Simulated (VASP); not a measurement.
**CsCdCl3: single point with PBE**

CsCdCl3:

```
Cs Cd Cl
1.0
     7.53952    0.18969    1.01490
     0.34939    5.78442    0.22030
    -0.47702   -1.21125    6.65249
Cs Cd Cl
2 2 6
Direct
  0.23478 0.74434 0.88799
  0.77208 0.88155 0.58973
  0.07719 0.30862 0.17922
  0.45831 0.07263 0.25571
  0.61911 0.41250 0.88573
  0.81491 0.62982 0.10530
  0.79666 0.05367 0.08763
  0.92820 0.38989 0.76579
  0.51810 0.41270 0.54661
  0.19857 0.26273 0.54542
```

- Program: VASP 6.6.1
- Task: single point
- Functional: PBE
- Potentials or basis: VASP PAW PBE potentials, release 64 (Cs_sv, Cd, Cl)
- Cutoff: 520 eV
- k mesh: 3 × 3 × 3, shifted
- Occupations: fermi-dirac, width 0.1 eV
- Spin: no spin polarisation
- Dipole correction: no
- Further INCAR settings: ALGO = Normal; EDIFF = 1e-06; NBANDS = 53

```
Pressure               : 8.4 GPa
Largest force          : 3.329 eV/Å
Band gap on the k mesh : zero (bands 42 and 43 overlap by 0.05 eV)
```

Forces on the atoms (eV/Å):
```
Cs  -0.064 -0.097 -0.460
Cs   0.029 -0.009  0.036
Cd  -0.182 -0.109 -0.137
Cd  -0.047  0.892 -0.404
Cl  -2.565 -0.367  0.724
Cl   0.574 -1.176  3.061
Cl   0.334  1.741  0.821
Cl   1.674 -0.538 -1.676
Cl   1.409  0.749 -1.460
Cl  -1.162 -1.085 -0.504
```

Stress tensor (GPa, compression positive):
```
8.27 1.35 0.00
1.35 7.41 1.83
0.00 1.83 9.61
```

Levels at points of the mesh, in eV from the Fermi level:
```csv
k point,band 39,band 40,band 41,band 42,band 43,band 44,band 45,band 46
"(0.00, 0.50, 0.00)",-1.74,-1.14,-0.99,-0.07,0.08,0.45,2.70,3.00
```

Run time: 5.4 min on 1 thread of Intel Xeon 8481C, with other jobs on the host, peak memory 0.47 GiB.

Caveat: the k points lie up to 0.37 Å⁻¹ apart; spin-orbit coupling is left out, which moves the levels of the heavy elements.
